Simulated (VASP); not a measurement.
Wanted: the native input for a VASP 6.6.1 run.

| Property | Result |
| --- | --- |
| Task | single point |
| Functional | PBE |
| Dispersion | D3(BJ) |
| Potentials or basis | VASP PAW PBE potentials, release 64 (C, N, O) |
| Cutoff | 520 eV |
| k mesh | 2 × 2 × 2, shifted |
| Occupations | fermi-dirac, width 0.0259 eV |
| Spin | no spin polarisation |
| Dipole correction | no |
| Further INCAR settings | LREAL = Auto; ALGO = Normal; EDIFF = 1e-06; NBANDS = 54 |

The structure of CN2O lies in POSCAR:

```
CN2O
1.0
    4.4597647713     -4.4597647713      0.0000000000
    4.4597647713      4.4597647713      0.0000000000
    0.0000000000      0.0000000000      6.3421024851
C N O
4 8 4
Direct
    0.4814777483     -0.0728792922      0.5968979544
    0.1084492176      1.0423641691      0.7177460488
    0.5288355151      0.3059336243      0.3704796644
    0.9137292456      0.6645463723      0.4215217282
    0.4842319294     -0.2001416097      0.1912706398
    0.1671761939      0.5291262255     -0.0608872217
    0.9618952389      0.1913173774      0.1805588924
    0.6160582768      1.4127821361      0.8731954447
    0.1067281627      0.6063524959     -0.2027985204
    0.3925174510     -0.0690956846      0.1217753894
    0.4972756667      1.2799131328      0.8747737857
    0.8906072862      0.0434832351      0.1273941886
    0.6138167909     -0.1289069109      0.7060332138
    0.0422193792      1.1814678061      0.6297361182
    0.3722176135      0.3982308689      0.3597365393
    1.0721747099      0.7239780943      0.3574574844
```

This cell differs from its parent crystal: dynamics (nvt langevin) at 300 K, volume x 1.03, from the last frame before.

One way to write it, as run:

INCAR

```
PREC     = Accurate       # precision mode
ENCUT    = 520            # plane-wave cutoff, eV
EDIFF    = 1E-6           # SCF threshold, eV
ISMEAR   = -1             # smearing method
SIGMA    = 0.0259         # smearing width, eV
LREAL    = Auto         
LASPH    = True           # aspherical terms in the spheres
NELM     = 80             # most SCF steps
ALGO     = Normal         # electronic algorithm
ISIF     = 2              # what is computed and relaxed
LWAVE    = False          # write WAVECAR
LCHARG   = True           # write CHGCAR
GGA      = PE             # functional
IVDW     = 12             # dispersion correction
LELF     = True           # ELF
LVHAR    = True         
NBANDS   = 54             # bands
```

KPOINTS

```
Automatic mesh
0
Gamma
  2 2 2
  0.5 0.5 0.5
```

Potentials or basis: VASP PAW PBE potentials, release 64 (C, N, O).

Run with:

```console
$ cat potpaw_PBE.64/C/POTCAR potpaw_PBE.64/N/POTCAR potpaw_PBE.64/O/POTCAR > POTCAR
$ mpirun -np 1 vasp_std > vasp.out
```

It gave:

```json
{"Pressure": "5.7 GPa", "Largest force": "3.914 eV/Å", "Band gap on the k mesh": "4.92 eV", "Dispersion energy per atom": "-0.091 eV"}
```

Caveat: the standard files for N, O and F lose accuracy on very short bonds; the cell stands under pressure; the atoms stand as in a frame of molecular dynamics; a shifted mesh leaves out Γ, where band edges can lie; forces of over 1 eV/Å act on the atoms, so gaps and moduli don't describe the material at rest.

Run time: 66 s on 1 thread of Intel(R) Xeon(R) Platinum 8124M CPU @ 3.00GHz (Skylake/Cascade Lake) (shared host), peak memory 0.32 GiB.
